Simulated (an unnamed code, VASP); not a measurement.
One calculation of LaAl2N3, two programs

Contents of INCAR:

```
SYSTEM = LaAl2N3
PREC = Accurate
ENCUT = 520
EDIFF = 1E-7
ISMEAR = -1
SIGMA = 0.02
LREAL = .False.
LASPH = .True.
NELM = 80
ALGO = Normal
ISIF = 2
LWAVE = .False.
LCHARG = .False.
GGA = PE
NBANDS = 25
```

The input KPOINTS:

```
regular mesh
0
Gamma
  8 8 8
  0 0 0
```

The input POSCAR:

```
LaAl2N3
1.0
   -1.7719845468      1.7719845468      6.5632453196
    1.7719845468     -1.7719845468      6.5632453196
    1.7719845468      1.7719845468     -6.5632453196
La N Al
1 3 2
Direct
    0.0000000000      0.0000000000      0.0000000000
    0.8164603309      0.8164603309      0.0000000000
    0.1835396691      0.1835396691      0.0000000000
    0.5000000000      0.5000000000      0.0000000000
    0.3283974154      0.3283974154      0.0000000000
    0.6716025846      0.6716025846      0.0000000000
```

Input for the unnamed code:

```yaml
crystal:
  lattice:
    - [-1.7719845468, 1.7719845468, 6.5632453196]
    - [1.7719845468, -1.7719845468, 6.5632453196]
    - [1.7719845468, 1.7719845468, -6.5632453196]
  atoms:
    - { symbol: La, position: [0.0, 0.0, 0.0] }
    - { symbol: "N", position: [0.8164603309, 0.8164603309, 0.0] }
    - { symbol: Al, position: [0.3283974154, 0.3283974154, 0.0] }
    - { symbol: "N", position: [0.1835396691, 0.1835396691, 0.0] }
    - { symbol: Al, position: [0.6716025846, 0.6716025846, 0.0] }
    - { symbol: "N", position: [0.5, 0.5, 0.0] }
kpoints:
  mp_grid: { grid: [8, 8, 8] }
hamiltonian:
  xc: pbe
scf:
  occupations: { method: fermi_dirac, width: 0.02 }
  n_extra_bands: 5
output:
  forces: true
  stress: true
  eigenvalues: true
```

Alike in both runs: task single point; functional PBE; k mesh 8 × 8 × 8; occupations fermi-dirac, width 0.02 eV; no spin polarisation.

```csv
,VASP,unnamed code
version,VASP 6.6.1,unnamed code
potentials or method,"VASP PAW PBE potentials, release 64 (La, N, Al)","plane waves, PAW"
plane-wave cutoff (eV),520,420
valence electrons in the cell,32,32
```

VASP gave:

* pressure (GPa): -8.3
* rms of the force components (eV/Å): 0.129

Problem. What did the unnamed code give for the same quantities?

Solution. Pressure (GPa): -8.1; rms of the force components (eV/Å): 0.134.

With one functional, cell and mesh, what is left measures potentials, basis and numerics.

Neither program's run includes spin-orbit coupling.

How long it took:

|  | unnamed code | VASP |
| --- | --- | --- |
| wall time | 2.6 s | not given |
| run on | 2 threads | 1 core |
| processor | Arm Neoverse V2 | Intel Xeon 6975P-C (Granite Rapids) |
| launch command | `dft run input.yaml --threads 2 --pin off --max-ram 3686MiB --backend cpu --events-out ev --progress --plain --runs-dir out` | `mpirun -np 1 vasp_std > vasp.out` |

Each run was timed once on a shared host, so it is rough. A time includes anything else that the run computed. The unnamed code was a development build.
